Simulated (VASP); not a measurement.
# Mn (Fm-3m) in VASP: further runs, part 2 of 2

VASP 6.6.1.

## Step 3: Relaxation of cell and atoms, PBE, collinear spin, ferromagnetic start

INCAR

```
ALGO = Fast ; EDIFF = 1E-6
EDIFFG = -0.01 ; ENCUT = 600
GGA = PE ; IBRION = 2
ISIF = 3 ; ISMEAR = 0
ISPIN = 2 ; LASPH = True
LCHARG = False ; LMAXMIX = 4
LORBIT = 11 ; LREAL = False
LWAVE = False ; MAGMOM = 0.16
NELM = 150 ; NSW = 80
PREC = Accurate ; SIGMA = 0.1
```

KPOINTS

```
k-points
0
Gamma
  20 20 20
```

POSCAR

```
Mn
1.0
    0.0000000000      1.7517992800      1.7517992800
    1.7517992800      0.0000000000      1.7517992800
    1.7517992800      1.7517992800      0.0000000000
Mn
1
Direct
    0.0000000000      0.0000000000      0.0000000000
```

Potentials or basis: VASP PAW PBE potentials, release 64 (Mn_pv).

Started as:

```
$ cat potpaw_PBE.64/Mn_pv/POTCAR > POTCAR
$ mpirun -np 1 vasp_std > vasp.out
```

OUTCAR:

```text
EDIFF = 1E-6
   EDIFFG = -0.01
   ENCUT = 600
   GGA = PE
   IBRION = 2
   ISIF = 3
   ISMEAR = 0
   ISPIN = 2
   LASPH = True
   LORBIT = 11
   LREAL = False
   NELM = 150
   NSW = 80
   PREC = Accurate

 ion  position               nearest neighbor table
   1  0.000  0.000  0.000-

  LATTYP: Found a face centered cubic cell.
 ALAT       =     3.5035985600

  Lattice vectors:

 A1 = (   0.0000000000,   1.7517992800,   1.7517992800)
 A2 = (   1.7517992800,   0.0000000000,   1.7517992800)
 A3 = (   1.7517992800,   1.7517992800,   0.0000000000)

Analysis of symmetry for initial positions (statically):
=====================================================================
 Subroutine PRICEL returns:
 Original cell was already a primitive cell.

 Routine SETGRP: Setting up the symmetry group for a
 face centered cubic supercell.

 Subroutine GETGRP returns: Found 48 space group operations
 (whereof 48 operations were pure point group operations)
 out of a pool of 48 trial point group operations.

The static configuration has the point symmetry O_h .

Analysis of symmetry for dynamics (positions and initial velocities):
=====================================================================
 Subroutine PRICEL returns:
 Original cell was already a primitive cell.

 Routine SETGRP: Setting up the symmetry group for a
 face centered cubic supercell.

 Subroutine GETGRP returns: Found 48 space group operations
 (whereof 48 operations were pure point group operations)
 out of a pool of 48 trial point group operations.

The dynamic configuration has the point symmetry O_h .

Analysis of structural, dynamic, and magnetic symmetry:
=====================================================================
 Subroutine PRICEL returns:
 Original cell was already a primitive cell.

 Routine SETGRP: Setting up the symmetry group for a
 face centered cubic supercell.

 Subroutine GETGRP returns: Found 48 space group operations
 (whereof 48 operations were pure point group operations)
 out of a pool of 48 trial point group operations.

The overall configuration has the point symmetry O_h .

 Subroutine INISYM returns: Found 48 space group operations
 (whereof 48 operations are pure point group operations),
 and found     1 'primitive' translations

----------------------------------------------------------------------------------------

                                     Primitive cell

  volume of cell :      10.7518

  direct lattice vectors                    reciprocal lattice vectors
     0.000000000  1.751799280  1.751799280    -0.285420827  0.285420827  0.285420827
     1.751799280  0.000000000  1.751799280     0.285420827 -0.285420827  0.285420827
     1.751799280  1.751799280  0.000000000     0.285420827  0.285420827 -0.285420827

  length of vectors
     2.477418300  2.477418300  2.477418300     0.494363375  0.494363375  0.494363375

  position of ions in fractional coordinates (direct lattice)
     0.000000000  0.000000000  0.000000000

  ion indices of the primitive-cell ions
   primitive index   ion index
                 1           1

----------------------------------------------------------------------------------------

 KPOINTS: k-points

Automatic generation of k-mesh.
 Grid dimensions read from file:
 generate k-points for:   20   20   20

 Generating k-lattice:

  Cartesian coordinates                     Fractional coordinates (reciprocal lattice)
    -0.014271041  0.014271041  0.014271041     0.050000000  0.000000000  0.000000000
[... 57 lines left out ...]
   ENCUT  =  600.0 eV  44.10 Ry    6.64 a.u.   4.95  4.95  4.95*2*pi/ulx,y,z
   NELM   =    150;   NELMIN=  2; NELMDL= -5     # of ELM steps
   EDIFF  = 0.1E-05   stopping-criterion for ELM
   LREAL  =      F    real-space projection
   EDIFFG = -.1E-01   stopping-criterion for IOM
   NSW    =     80    number of steps for IOM
   IBRION =      2    ionic relax: 0-MD 1-quasi-New 2-CG
   NFREE  =      1    steps in history (QN), initial steepest desc. (CG)
   ISIF   =      3    stress and relaxation
   ISYM   =      2    0-nonsym 1-usesym 2-fastsym
   POTIM  = 0.5000    time-step for ionic-motion
   TEBEG  =    0.0;   TEEND  =   0.0 temperature during run
   PSTRESS=    0.0 pullay stress
   NELECT =      13.0000    total number of electrons
   NUPDOWN=      -1.0000    fix difference up-down
   EMIN   =  10.00;   EMAX   =-10.00  energy-range for DOS
   EFERMI =   0.00;   METHOD = LEGACY
   ISMEAR =     0;   SIGMA  =   0.10  broadening in eV -4-tet -1-fermi 0-gaus
   EFERMI_NEDOS =   21; number of points for ismear=-14 and -15
   IALGO  =     68    algorithm
   IMIX   =      4    mixing-type and parameters
     AMIX     =   0.40;   BMIX     =  1.00
     AMIX_MAG =   1.60;   BMIX_MAG =  1.00
  volume/ion in A,a.u.               =      10.75        72.56
  Fermi-wavevector in a.u.,A,eV,Ry     =   1.744061  3.295797 41.385492  3.041748
  Thomas-Fermi vector in A             =   2.816013
   LORBIT       =     11    0 simple, 1 ext, 2 COOP (PROOUT), +10 PAW based schemes
   GGA     = PE    functional components
   LHFCALC =     F    Hartree Fock is set to
   AEXX    =    0.0000 exact exchange contribution
   IVDW    =     0    specifies the selected vdW correction
   LEPSILON=     F    determine dielectric tensor
   LRPA    =     F    only Hartree local field effects (RPA)
 conjugate gradient relaxation of ions
 spin polarized calculation
 RMM-DIIS sequential band-by-band and
 Gauss-broadening in eV      SIGMA  =   0.10
  energy-cutoff  :      600.00
  volume of cell :       10.75
 maximum number of plane-waves:       370
   NGX =  9   NGY =  9   NGZ =  9

--------------------------------------- Ionic step        1  -------------------------------------------

 number of electron      12.9999994 magnetization       0.0004005

 Free energy of the ion-electron system (eV)
  ---------------------------------------------------
  ext. energy  EPLUGINS =         0.00000000
  ---------------------------------------------------
  free energy    TOTEN  =        -8.91936361 eV

  energy without entropy =       -8.91173909  energy(sigma->0) =       -8.91555135

------------------------ aborting loop because EDIFF is reached ----------------------------------------

  FORCE on cell =-STRESS in cart. coord.  units (eV):
  Direction    XX          YY          ZZ          XY          YZ          ZX
  --------------------------------------------------------------------------------------
  -------------------------------------------------------------------------------------
  Total       -0.0279526     -0.0279526     -0.0279526     -0.0000000      0.0000000      0.0000000
  in kB       -4.1653326     -4.1653326     -4.1653326     -0.0000000      0.0000000      0.0000000
  external PRESSURE =      -4.1653326 kB  Pullay stress =       0.0000000 kB
[... 57 lines left out ...]
--------------------------------------- Ionic step        3  -------------------------------------------

 number of electron      12.9999995 magnetization       0.0000383

 Free energy of the ion-electron system (eV)
  ---------------------------------------------------
  ext. energy  EPLUGINS =         0.00000000
  ---------------------------------------------------
  free energy    TOTEN  =        -8.91938535 eV

  energy without entropy =       -8.91177479  energy(sigma->0) =       -8.91558007

 E-fermi :  10.5209     XC(G=0): -14.0282

 val. band max:       10.5185282032   @ k =  -0.3000   0.3000   0.0500
 cond. band min:      10.5235941048   @ k =   0.2000   0.1500   0.0500
 fundamental gap:      0.0050659017
 Fermi energy:        10.5209171730

 spin component 1

 k-point     1 :       0.0000    0.0000    0.0000
  band No.  band energies     occupation
      1     -37.1417      1.00000
      2     -37.1417      1.00000
      3     -37.1417      1.00000
      4       2.2013      1.00000
      5       9.3647      1.00000
      6       9.3647      1.00000
      7       9.3647      1.00000
      8      11.0540      0.00000
      9      11.0540      0.00000
     10      31.9164      0.00000
[... 287 lines left out ...]
 k-point    24 :      -0.3500    0.0500    0.0000
  band No.  band energies     occupation
      1     -37.7758      1.00000
      2     -37.2453      1.00000
      3     -37.2203      1.00000
      4       5.8078      1.00000
      5       9.3337      1.00000
      6       9.4321      1.00000
      7       9.4493      1.00000
      8      11.6694      0.00000
      9      12.1462      0.00000
     10      22.3955      0.00000

 [... further k-points ...]

 spin component 2

 k-point     1 :       0.0000    0.0000    0.0000
  band No.  band energies     occupation
      1     -37.1417      1.00000
      2     -37.1417      1.00000
      3     -37.1417      1.00000
      4       2.2013      1.00000
      5       9.3647      1.00000
      6       9.3647      1.00000
      7       9.3647      1.00000
      8      11.0541      0.00000
      9      11.0541      0.00000
     10      31.9164      0.00000
[... 327 lines left out ...]
  FREE ENERGIE OF THE ION-ELECTRON SYSTEM (eV)
  ---------------------------------------------------
  free  energy   TOTEN  =        -8.9193853457 eV

  energy  without entropy=       -8.9117747938  energy(sigma->0) =       -8.91558007

 reached required accuracy - stopping structural energy minimisation

 total charge

# of ion       s       p       d       tot
------------------------------------------
    1        0.428   6.406   5.150  11.984

 magnetization (x)

# of ion       s       p       d       tot
------------------------------------------
    1       -0.000   0.000   0.000   0.000
```

CONTCAR:

```text
Mn
   1.00000000000000
    -0.0000000000000000    1.7508847932968405    1.7508847932968405
     1.7508847932968405    0.0000000000000000    1.7508847932968405
     1.7508847932968405    1.7508847932968405   -0.0000000000000000
  Mn
     1
Direct
     0.0000000000000000    0.0000000000000000    0.0000000000000000

  0.00000000E+00  0.00000000E+00  0.00000000E+00
```

It took 46 s on 1 thread of Intel Xeon 6975P-C (Granite Rapids), shared host; peak memory 0.18 GiB.

Results:

```
Free energy                                           : -8.9194 eV
Relaxed volume                                        : 10.74 Å³/atom
Relaxed cell                                          : a = 2.476 Å, b = 2.476 Å, c = 2.476 Å, α = 60.00°, β = 60.00°, γ = 60.00°
Space group after relaxing (to 0.1 Å)                 : Fm-3m (No. 225)
Energy gained by relaxing                             : 0.0 meV/atom
Ionic steps                                           : 3
Pressure after relaxing                               : 0.1 GPa
Net moment                                            : 0.00 μB per cell
Valence electrons inside the program's atomic spheres : Mn 11.98
```

Final structure:
```yaml
crystal:
  lattice:
    - [0.00000, 1.75088, 1.75088]
    - [1.75088, 0.00000, 1.75088]
    - [1.75088, 1.75088, 0.00000]
  atoms:
    - { symbol: Mn, position: [0.00000, 0.00000, 0.00000] }
```

Levels at points of the mesh, in eV from the Fermi level:
Spin up:
```
           k point  band 5  band 6  band 7  band 8  band 9  band 10
(0.00, 0.00, 0.00)   -1.16   -1.16   -1.16    0.53    0.53    21.40
(0.50, 0.00, 0.00)   -1.27   -1.27    0.49    1.70    1.70     9.04
(0.50, 0.50, 0.00)   -3.93    1.67    2.01    2.01    3.53    12.28
```
Spin down:
```csv
k point,band 3,band 4,band 5,band 6,band 7,band 8,band 9,band 10
"(0.00, 0.00, 0.00)",-47.66,-8.32,-1.16,-1.16,-1.16,0.53,0.53,21.40
"(0.50, 0.00, 0.00)",-47.76,-4.55,-1.27,-1.27,0.49,1.70,1.70,9.04
"(0.50, 0.50, 0.00)",-47.93,-4.74,-3.93,1.67,2.01,2.01,3.53,12.28
```
